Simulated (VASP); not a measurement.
Set up this calculation in VASP 6.6.1, as the native input.

| Property | Result |
| --- | --- |
| Task | single point |
| Functional | PBE |
| Potentials or basis | VASP PAW PBE potentials, release 64 (Co_sv, Si) |
| Cutoff | 690 eV |
| k mesh | 6 × 6 × 6 |
| Occupations | methfessel-paxton, width 0.29 eV |
| Spin | no spin polarisation |
| Hubbard terms | Co d U = 6.4 eV |
| Dipole correction | no |
| Further INCAR settings | ALGO = Normal; EDIFF = 1e-06; NBANDS = 20 |

The structure of CoSi2 lies in POSCAR:

```
CoSi2
1.0
    0.0000000000      2.6825000000      2.6825000000
    2.6825000000      0.0000000000      2.6825000000
    2.6825000000      2.6825000000      0.0000000000
Co Si
1 2
Direct
    0.0000000000      0.0000000000      0.0000000000
    0.2500000000      0.2500000000      0.2500000000
    0.7500000000      0.7500000000      0.7500000000
```

These files were run (other wordings do the same):

INCAR

```
SYSTEM = CoSi2
ALGO = Normal
EDIFF = 1E-6
ENCUT = 690
GGA = PE
GGA_COMPAT = .False.
ISIF = 2
ISMEAR = 1
LASPH = .True.
LCHARG = .False.
LDAU = .True.
LDAUJ = 0 0
LDAUL = 2 -1
LDAUPRINT = 1
LDAUTYPE = 2
LDAUU = 6.4 0
LMAXMIX = 4
LREAL = .False.
LWAVE = .False.
NBANDS = 20
NELM = 200
PREC = Accurate
SIGMA = 0.29
```

KPOINTS

```
k-points
0
Gamma
  6 6 6
  0 0 0
```

Potentials or basis: VASP PAW PBE potentials, release 64 (Co_sv, Si).

Command:

```bash
$ cat potpaw_PBE.64/Co_sv/POTCAR potpaw_PBE.64/Si/POTCAR > POTCAR
$ mpirun -np 1 vasp_std > vasp.out
```

Results of the run:

```
Pressure               : -2.4 GPa
Band gap on the k mesh : zero (an odd number of electrons rules out a gap without spin polarisation)
```

Caveat: so wide a smearing shifts energies and pressures; the run has no spin polarisation; U without spin polarisation on a metal has little footing; the U is typed as a test and isn't derived for this compound.

Run time: 35 s on 1 thread of AMD EPYC 7R13 Processor (Zen 3), on a shared host, peak memory 0.17 GiB.
